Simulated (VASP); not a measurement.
# TiS2 (C2/m) in VASP: single point with HSE06

Aim: the single point of TiS2 with HSE06.

Program: VASP 6.6.1. These are calculated values, not measurements. Logs are shortened: lines on timing, memory, paths and dates and some standing lists are left out, and cuts for length are marked.

### 1 The cell of the first run

Symmetry: C2/m, No. 12, monoclinic system. Conventional cell: a = 5.907 Å, b = 3.462 Å, c = 5.739 Å, α = 90.00°, β = 90.00°, γ = 90.00°. Ti (site symmetry 2/m) has 6 S at 2.42 to 2.43 Å within 3.2 Å. S (site symmetry m) has 3 Ti at 2.42 to 2.43 Å within 3.2 Å.

### 2 Single point, HSE06 (uniaxial x strain +1.5%)

The input, POSCAR:

```
TiS2
1.0
    3.4617605632      0.0000000000      0.0000000000
   -1.7308802816      2.9536675759      0.0000000000
    0.0000000000      0.0000000000      5.7387202278
Ti S
1 2
Direct
    0.0000000000      0.0000000000      0.0000000000
    0.3340797293      0.6681594586      0.2432268866
    0.6659202707      0.3318405414      0.7567731134
```

The input, INCAR.step1:

```
ALGO     = Normal         # electronic algorithm
EDIFF    = 1E-5           # SCF threshold, eV
ENCUT    = 400            # plane-wave cutoff, eV
GGA      = PE             # functional
GGA_COMPAT= False        
ISIF     = 2              # what is computed and relaxed
ISMEAR   = -1             # smearing method
KPAR     = 4            
LASPH    = True           # aspherical terms in the spheres
LCHARG   = False          # write CHGCAR
LREAL    = False          # projectors in reciprocal space
LWAVE    = True           # write WAVECAR
NBANDS   = 19             # bands
NELM     = 120            # most SCF steps
PREC     = Accurate       # precision mode
SIGMA    = 0.02           # smearing width, eV
```

The input, INCAR.step2:

```
ALGO     = Normal         # electronic algorithm
EDIFF    = 1E-6           # SCF threshold, eV
ENCUT    = 400            # plane-wave cutoff, eV
GGA      = PE             # functional
GGA_COMPAT= False        
HFSCREEN = 0.2079         # screening, 1/A
ISIF     = 2              # what is computed and relaxed
ISMEAR   = -1             # smearing method
ISTART   = 1            
KPAR     = 4            
LASPH    = True           # aspherical terms in the spheres
LCHARG   = False          # write CHGCAR
LHFCALC  = True           # exact exchange
LREAL    = False          # projectors in reciprocal space
LWAVE    = False          # write WAVECAR
NBANDS   = 19             # bands
NELM     = 120            # most SCF steps
PREC     = Accurate       # precision mode
PRECFOCK = Normal       
SIGMA    = 0.02           # smearing width, eV
```

The input, KPOINTS:

```
k-points
0
Gamma
  6 6 4
```

Potentials or basis: VASP PAW PBE potentials, release 64 (Ti_sv, S).

Run with:

```
cat potpaw_PBE.64/Ti_sv/POTCAR potpaw_PBE.64/S/POTCAR > POTCAR
cp INCAR.step1 INCAR
mpirun -np 4 vasp_std > vasp.out
cp INCAR.step2 INCAR
mpirun -np 4 vasp_std > vasp.out
```

OUTCAR:

```text
EDIFF = 1E-6
   ENCUT = 400
   GGA = PE
   HFSCREEN = 0.2079
   ISIF = 2
   ISMEAR = -1
   ISTART = 1
   LASPH = True
   LHFCALC = True
   LREAL = False
   NELM = 120
   PREC = Accurate
   PRECFOCK = Normal

 ion  position               nearest neighbor table
   1  0.000  0.000  0.000-   2 2.42   3 2.42   3 2.43   2 2.43   3 2.43   2 2.43
   2  0.334  0.668  0.243-   1 2.42   1 2.43   1 2.43
   3  0.666  0.332  0.757-   1 2.42   1 2.43   1 2.43

  Warning from LATTYP: Monoclinic adjustment (A1->A3, A2->A1, A3->A2)!
  LATTYP: Found a base centered orthorhombic cell.
 ALAT       =     3.4617605632
 B/A-ratio  =     1.7064539976
 C/A-ratio  =     1.6577461448

  Lattice vectors:

 A1 = (   1.7308802816,  -2.9536675759,   0.0000000000)
 A2 = (   1.7308802816,   2.9536675759,   0.0000000000)
 A3 = (   0.0000000000,   0.0000000000,   5.7387202278)

Analysis of symmetry for initial positions (statically):
=====================================================================
 Subroutine PRICEL returns:
 Original cell was already a primitive cell.

 Routine SETGRP: Setting up the symmetry group for a
 base centered orthorhombic supercell.

 Subroutine GETGRP returns: Found  4 space group operations
 (whereof  4 operations were pure point group operations)
 out of a pool of  8 trial point group operations.

The static configuration has the point symmetry C_2h.

Analysis of symmetry for dynamics (positions and initial velocities):
=====================================================================
 Subroutine PRICEL returns:
 Original cell was already a primitive cell.

 Routine SETGRP: Setting up the symmetry group for a
 base centered orthorhombic supercell.

 Subroutine GETGRP returns: Found  4 space group operations
 (whereof  4 operations were pure point group operations)
 out of a pool of  8 trial point group operations.

The dynamic configuration has the point symmetry C_2h.

 Subroutine INISYM returns: Found  4 space group operations
 (whereof  4 operations are pure point group operations),
 and found     1 'primitive' translations

----------------------------------------------------------------------------------------

                                     Primitive cell

  volume of cell :      58.6778

  direct lattice vectors                    reciprocal lattice vectors
     3.461760563  0.000000000  0.000000000     0.288870354  0.169281067  0.000000000
    -1.730880282  2.953667576  0.000000000     0.000000000  0.338562135  0.000000000
     0.000000000  0.000000000  5.738720228     0.000000000  0.000000000  0.174254879

  length of vectors
     3.461760563  3.423462969  5.738720228     0.334816608  0.338562135  0.174254879

  position of ions in fractional coordinates (direct lattice)
     0.000000000  0.000000000  0.000000000
     0.334079729  0.668159459  0.243226887
     0.665920271  0.331840541  0.756773113

  ion indices of the primitive-cell ions
   primitive index   ion index
                 1           1
                 2           2
                 3           3

----------------------------------------------------------------------------------------

 KPOINTS: k-points

Automatic generation of k-mesh.
 Grid dimensions read from file:
 generate k-points for:    6    6    4

 Generating k-lattice:

  Cartesian coordinates                     Fractional coordinates (reciprocal lattice)
     0.048145059  0.028213511  0.000000000     0.166666667  0.000000000  0.000000000
     0.000000000  0.056427022  0.000000000     0.000000000  0.166666667  0.000000000
     0.000000000  0.000000000  0.043563720     0.000000000  0.000000000  0.250000000

  Length of vectors
     0.055802768  0.056427022  0.043563720

  Shift w.r.t. Gamma in fractional coordinates (k-lattice)
     0.000000000  0.000000000  0.000000000

 Subroutine IBZKPT returns following result:
 ===========================================

 Found     47 irreducible k-points:

 Following reciprocal coordinates:
            Coordinates               Weight
  0.000000  0.000000  0.000000      1.000000
  0.166667  0.000000  0.000000      4.000000
  0.333333  0.000000  0.000000      4.000000
  0.500000  0.000000  0.000000      2.000000
  0.000000  0.166667  0.000000      2.000000
  0.166667  0.166667  0.000000      4.000000
[... 16 lines left out ...]
 -0.166667 -0.166667  0.250000      4.000000
  0.333333  0.166667  0.250000      4.000000
 [... further k-points ...]
   k-points           NKPTS =     47   k-points in BZ     NKDIM =    144   number of bands    NBANDS=     19
   number of dos      NEDOS =    301   number of ions     NIONS =      3
   total plane-waves  NPLWV =  23040
   dimension x,y,z NGX =    24 NGY =   24 NGZ =   40
   dimension x,y,z NGXF=    48 NGYF=   48 NGZF=   80
   ions per type =               1   2
   NGX,Y,Z   is equivalent  to a cutoff of  11.53, 11.65, 11.59 a.u.
   NGXF,Y,Z  is equivalent  to a cutoff of  23.05, 23.31, 23.18 a.u.
 SYSTEM =  unknown system
   PREC   = accura    normal or accurate (medium, high low for compatibility)
   ISTART =      1    job   : 0-new  1-cont  2-samecut
   ICHARG =      0    charge: 1-file 2-atom 10-const
   ISPIN  =      1    spin polarized calculation?
   LNONCOLLINEAR =      F non collinear calculations
   LSORBIT =      F    spin-orbit coupling
   LASPH  =      T    aspherical Exc in radial PAW
   ENCUT  =  400.0 eV  29.40 Ry    5.42 a.u.   5.65  5.58  9.36*2*pi/ulx,y,z
   NELM   =    120;   NELMIN=  2; NELMDL=  0     # of ELM steps
   EDIFF  = 0.1E-05   stopping-criterion for ELM
   LREAL  =      F    real-space projection
   EDIFFG = 0.1E-04   stopping-criterion for IOM
   NSW    =      0    number of steps for IOM
   IBRION =     -1    ionic relax: 0-MD 1-quasi-New 2-CG
   NFREE  =      0    steps in history (QN), initial steepest desc. (CG)
   ISIF   =      2    stress and relaxation
   ISYM   =      3    0-nonsym 1-usesym 2-fastsym
   POTIM  = 0.5000    time-step for ionic-motion
   TEBEG  =    0.0;   TEEND  =   0.0 temperature during run
   PSTRESS=    0.0 pullay stress
   NELECT =      24.0000    total number of electrons
   NUPDOWN=      -1.0000    fix difference up-down
   EMIN   =  10.00;   EMAX   =-10.00  energy-range for DOS
   EFERMI =   0.00;   METHOD = LEGACY
   ISMEAR =    -1;   SIGMA  =   0.02  broadening in eV -4-tet -1-fermi 0-gaus
   EFERMI_NEDOS =   21; number of points for ismear=-14 and -15
   IALGO  =     38    algorithm
   IMIX   =      1    mixing-type and parameters
     AMIX     =   0.40;   BMIX     =  1.00
     AMIX_MAG =   1.60;   BMIX_MAG =  1.00
  volume/ion in A,a.u.               =      19.56       131.99
  Fermi-wavevector in a.u.,A,eV,Ry     =   1.215217  2.296428 20.092452  1.476754
  Thomas-Fermi vector in A             =   2.350612
   LORBIT       =      0    0 simple, 1 ext, 2 COOP (PROOUT), +10 PAW based schemes
   GGA     = PE    functional components
   LHFCALC =     T    Hartree Fock is set to
   PRECFOCK=normal    Normal, Fast or Accurate (Low or Medium for compatibility)
   ENCUT4O =  -1.0   cutoff for four orbital integrals eV
   NKREDX  =     1    reduce k-point grid by
   NKREDY  =     1    reduce k-point grid by
   NKREDZ  =     1    reduce k-point grid by
   AEXX    =    0.2500 exact exchange contribution
   HFSCREEN=    0.2079 screening length (either q_TF or 0.3 A-1)
   HFSCREENC=   0.2079 screening length for correlation (either q_TF or 0.3 A-1)
   ENCUTFOCK=  -1.0 apply spherical cutoff to Coloumb kernel
   IVDW    =     0    specifies the selected vdW correction
   LEPSILON=     F    determine dielectric tensor
   LRPA    =     F    only Hartree local field effects (RPA)
 non-spin polarized calculation
  energy-cutoff  :      400.00
  volume of cell :       58.68
 maximum number of plane-waves:      1091
 NGX is ok and might be reduce to    24
  NGX = 18; NGY = 18; NGZ = 30

 number of electron      23.9999999 magnetization

 Free energy of the ion-electron system (eV)
  ---------------------------------------------------
  ext. energy  EPLUGINS =         0.00000000
  ---------------------------------------------------
  free energy    TOTEN  =       -24.20357449 eV

  energy without entropy =      -24.20357449  energy(sigma->0) =      -24.20357449

 E-fermi :   5.1698     XC(G=0):  -8.2534

 val. band max:        4.8554009540   @ k =   0.0000   0.0000   0.0000
 cond. band min:       5.4989405217   @ k =   0.5000   0.0000   0.5000
 fundamental gap:      0.6435395677
 Fermi energy:         5.1697798981

 k-point     1 :       0.0000    0.0000    0.0000
  band No.  band energies     occupation
      1     -57.8020      2.00000
      2     -32.3836      2.00000
      3     -32.3192      2.00000
      4     -32.3145      2.00000
      5     -10.4414      2.00000
      6      -8.5780      2.00000
[... 11 lines left out ...]
     18      11.6416      0.00000
     19      12.5231      0.00000

 k-point     2 :       0.1667    0.0000    0.0000
  band No.  band energies     occupation
      1     -57.7985      2.00000
      2     -32.3777      2.00000
      3     -32.3530      2.00000
      4     -32.3237      2.00000
      5     -10.0991      2.00000
      6      -8.5216      2.00000
[... 11 lines left out ...]
     18      13.0335      0.00000
     19      13.7161      0.00000

 k-point     3 :       0.3333    0.0000    0.0000
  band No.  band energies     occupation
      1     -57.7922      2.00000
      2     -32.4224      2.00000
      3     -32.3660      2.00000
      4     -32.3393      2.00000
      5      -9.2695      2.00000
      6      -8.4334      2.00000
[... 11 lines left out ...]
     18      12.9149      0.00000
     19      13.6534      0.00000

 k-point     4 :       0.5000    0.0000    0.0000
  band No.  band energies     occupation
      1     -57.7893      2.00000
      2     -32.4568      2.00000
      3     -32.3606      2.00000
      4     -32.3467      2.00000
      5      -8.6095      2.00000
      6      -8.5388      2.00000
[... 11 lines left out ...]
     18      12.4998      0.00000
     19      13.0847      0.00000

 k-point     5 :       0.0000    0.1667    0.0000
  band No.  band energies     occupation
      1     -57.7984      2.00000
      2     -32.3778      2.00000
      3     -32.3501      2.00000
      4     -32.3281      2.00000
      5     -10.0886      2.00000
      6      -8.5166      2.00000
[... 11 lines left out ...]
     18      13.0037      0.00000
     19      13.7537      0.00000
[... 334 lines left out ...]
      2     -32.3778      2.00000
      3     -32.3501      2.00000
      4     -32.3281      2.00000
      5      -9.9552      2.00000
      6      -8.7321      2.00000
[... 11 lines left out ...]
     18      13.3621      0.00000
     19      13.8584      0.00000

 k-point    22 :       0.1667    0.1667    0.2500
  band No.  band energies     occupation
      1     -57.7935      2.00000
      2     -32.3995      2.00000
      3     -32.3682      2.00000
      4     -32.3443      2.00000
      5      -9.3797      2.00000
      6      -8.5817      2.00000
[... 11 lines left out ...]
     18      14.0429      0.00000
     19      14.3440      0.00000

 k-point    23 :      -0.1667   -0.1667    0.2500
  band No.  band energies     occupation
      1     -57.7935      2.00000
      2     -32.3996      2.00000
      3     -32.3681      2.00000
      4     -32.3443      2.00000
      5      -9.3820      2.00000
      6      -8.5788      2.00000
[... 11 lines left out ...]
     18      14.0843      0.00000
     19      14.3953      0.00000

 k-point    24 :       0.3333    0.1667    0.2500
  band No.  band energies     occupation
      1     -57.7890      2.00000
      2     -32.4400      2.00000
      3     -32.3684      2.00000
      4     -32.3576      2.00000
      5      -8.6168      2.00000
      6      -8.5180      2.00000
[... 11 lines left out ...]
     18      12.5256      0.00000
     19      14.4835      0.00000

 [... further k-points ...]
[... 5 lines left out ...]
  --------------------------------------------------------------------------------------
  -------------------------------------------------------------------------------------
  Total       -1.0367944     -0.3596733     -0.0480487      0.0000000      0.0067597      0.0000000
  in kB      -28.3093271     -9.8207593     -1.3119534      0.0000000      0.1845717      0.0000000
  external PRESSURE =     -13.1473466 kB  Pullay stress =       0.0000000 kB

 VOLUME and BASIS-vectors are now :
 -----------------------------------------------------------------------------
  energy-cutoff  :      400.00
  volume of cell :       58.68
      direct lattice vectors                 reciprocal lattice vectors
     3.461760563  0.000000000  0.000000000     0.288870354  0.169281067  0.000000000
    -1.730880282  2.953667576  0.000000000     0.000000000  0.338562135  0.000000000
     0.000000000  0.000000000  5.738720228     0.000000000  0.000000000  0.174254879

 POSITION                                       TOTAL-FORCE (eV/Angst)
 -----------------------------------------------------------------------------------
      0.00000      0.00000      0.00000         0.000000      0.000000      0.000000
      0.00000      1.97352      1.39581         0.000000     -0.002610     -0.229998
      1.73088      0.98015      4.34291        -0.000000      0.002610      0.229998
 -----------------------------------------------------------------------------------
    total drift:                                0.000000      0.000000      0.000000

  FREE ENERGIE OF THE ION-ELECTRON SYSTEM (eV)
  ---------------------------------------------------
  free  energy   TOTEN  =       -24.2035744941 eV

  energy  without entropy=      -24.2035744926  energy(sigma->0) =      -24.20357449
```

Run time: 28 min. Hardware: 4 MPI ranks of Intel Xeon Platinum 8375C at 2.90GHz (Ice Lake), shared host; peak memory 0.28 GiB.

Results:

```yaml
Free_energy: -24.2036 eV
Pressure: -1.3 GPa
Largest_force: 0.230 eV/Å
Band_gap_on_the_k_mesh: 0.64 eV, indirect (least direct gap 1.09 eV)
```

Forces on the atoms (eV/Å):
```
Ti   0.000  0.000  0.000
S    0.000 -0.003 -0.230
S    0.000  0.003  0.230
```

Caveat: the cell differs from its parent crystal (uniaxial x strain +1.5%); the PAW data sets were made with another functional, which shifts forces and pressure a little; this functional lacks dispersion, which binds the layers, so the pressure and a relaxed spacing across them are unreliable. A k mesh can miss the band edges.
